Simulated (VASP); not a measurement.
Wanted: the native input for a VASP 6.6.1 run.

```
Task                   : single point
Functional             : PBE
Potentials or basis    : VASP PAW PBE potentials, release 64 (Mg, H)
Cutoff                 : 520 eV
k mesh                 : 6 × 6 × 6
Occupations            : gaussian, width 0.1 eV
Spin                   : no spin polarisation
Dipole correction      : no
Further INCAR settings : ALGO = Normal; EDIFF = 1e-07; NBANDS = 13
```

The structure of MgH2 lies in POSCAR:

```
MgH2
1.0
   -1.9036139921      1.9036139921      4.7322837390
    1.9036139921     -1.9036139921      4.7322837390
    1.9036139921      1.9036139921     -4.7322837390
Mg H
2 4
Direct
    0.0000000000      0.0000000000      0.0000000000
    0.7500000000      0.2500000000      0.5000000000
    0.7896555595      0.7896555595      0.0000000000
    0.9603444405      0.4603444405      0.5000000000
    0.5396555595      0.0396555595      0.5000000000
    0.2103444405      0.2103444405      0.0000000000
```

The cell was generated, and may not be a known phase.

These files were run (other wordings do the same):

INCAR

```
ALGO = Normal ; EDIFF = 1E-7
ENCUT = 520 ; GGA = PE
ISIF = 2 ; ISMEAR = 0
LASPH = True ; LCHARG = False
LREAL = False ; LWAVE = False
NBANDS = 13 ; NELM = 60
PREC = Accurate ; SIGMA = 0.1
```

KPOINTS

```
k-points
0
Gamma
  6 6 6
```

Potentials or basis: VASP PAW PBE potentials, release 64 (Mg, H).

Command:

```bash
$ cat potpaw_PBE.64/Mg/POTCAR potpaw_PBE.64/H/POTCAR > POTCAR
$ mpirun -np 1 vasp_std > vasp.out
```

It gave:

```json
{"Pressure": "-0.2 GPa", "Largest force": "0.008 eV/Å", "Band gap on the k mesh": "3.53 eV (least direct gap 4.76 eV)"}
```

It took 39 s on 1 thread of Intel Xeon 8481C, on a shared host, peak memory 0.24 GiB.
